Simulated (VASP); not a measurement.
Set up this calculation in VASP 6.6.1, as the native input.

```
Task                               : single point
Functional                         : HSE06
Potentials or basis                : VASP PAW PBE potentials, release 64 (Sb, In_d, Bi_d)
Cutoff                             : 400 eV
k mesh                             : 4 × 4 × 2
Occupations                        : fermi-dirac, width 0.02 eV
Spin                               : no spin polarisation
Dipole correction                  : no
Grid for exact exchange (PRECFOCK) : Normal
Further INCAR settings             : ALGO = Normal; EDIFF = 1e-06; NBANDS = 31
Share of exact exchange            : 0.25
Screening parameter                : 0.2079 1/Å
```

In2BiSb:

```
CELL_PARAMETERS angstrom
4.71290 0.00000 0.00000
0.00000 4.71290 0.00000
0.00000 0.00000 6.64201
ATOMIC_POSITIONS crystal
Sb 0.00000 0.00000 0.00000
In 0.00000 0.50000 0.75660
In 0.50000 0.00000 0.24340
Bi 0.50000 0.50000 0.50000
```

The input as run:

POSCAR

```
In2BiSb
1.0
    4.7129019346      0.0000000000      0.0000000000
    0.0000000000      4.7129019346      0.0000000000
    0.0000000000      0.0000000000      6.6420055272
Sb In Bi
1 2 1
Direct
    0.0000000000      0.0000000000      0.0000000000
    0.0000000000      0.5000000000      0.7566036936
    0.5000000000      0.0000000000      0.2433963064
    0.5000000000      0.5000000000      0.5000000000
```

INCAR.step1

```
SYSTEM = In2BiSb
  PREC = Accurate
  ENCUT = 400
  EDIFF = 1E-5
  ISMEAR = -1
  SIGMA = 0.02
  LREAL = .False.
  LASPH = .True.
  NELM = 120
  ALGO = Normal
  ISIF = 2
  LWAVE = .True.
  LCHARG = .False.
  GGA = PE
  NBANDS = 31
  GGA_COMPAT = .False.
```

INCAR.step2

```
SYSTEM = In2BiSb
  PREC = Accurate
  ENCUT = 400
  EDIFF = 1E-6
  ISMEAR = -1
  SIGMA = 0.02
  LREAL = .False.
  LASPH = .True.
  NELM = 120
  ALGO = Normal
  ISIF = 2
  LWAVE = .False.
  LCHARG = .False.
  GGA = PE
  LHFCALC = .True.
  HFSCREEN = 0.2079
  PRECFOCK = Normal
  ISTART = 1
  NBANDS = 31
  GGA_COMPAT = .False.
```

KPOINTS

```
Automatic mesh
0
Gamma
  4 4 2
  0 0 0
```

Potentials or basis: VASP PAW PBE potentials, release 64 (Sb, In_d, Bi_d).

Launch:

```console
$ cat potpaw_PBE.64/Sb/POTCAR potpaw_PBE.64/In_d/POTCAR potpaw_PBE.64/Bi_d/POTCAR > POTCAR
$ cp INCAR.step1 INCAR
$ mpirun -np 1 vasp_std > vasp.out
$ cp INCAR.step2 INCAR
$ mpirun -np 1 vasp_std > vasp.out
```

It gave:

```
Pressure               : -0.1 GPa
Largest force          : 0.036 eV/Å
Band gap on the k mesh : 0.01 eV
```

Caveat: the k points lie up to 0.47 Å⁻¹ apart; the smearing spreads over this small gap; the PAW data sets were made with another functional, which shifts forces and pressure a little; spin-orbit coupling is left out, which moves the levels of the heavy elements.

Run time: 55 min on 1 thread of Intel(R) Xeon(R) Platinum 8259CL CPU @ 2.50GHz (Skylake/Cascade Lake), on a shared host, peak memory 0.38 GiB.
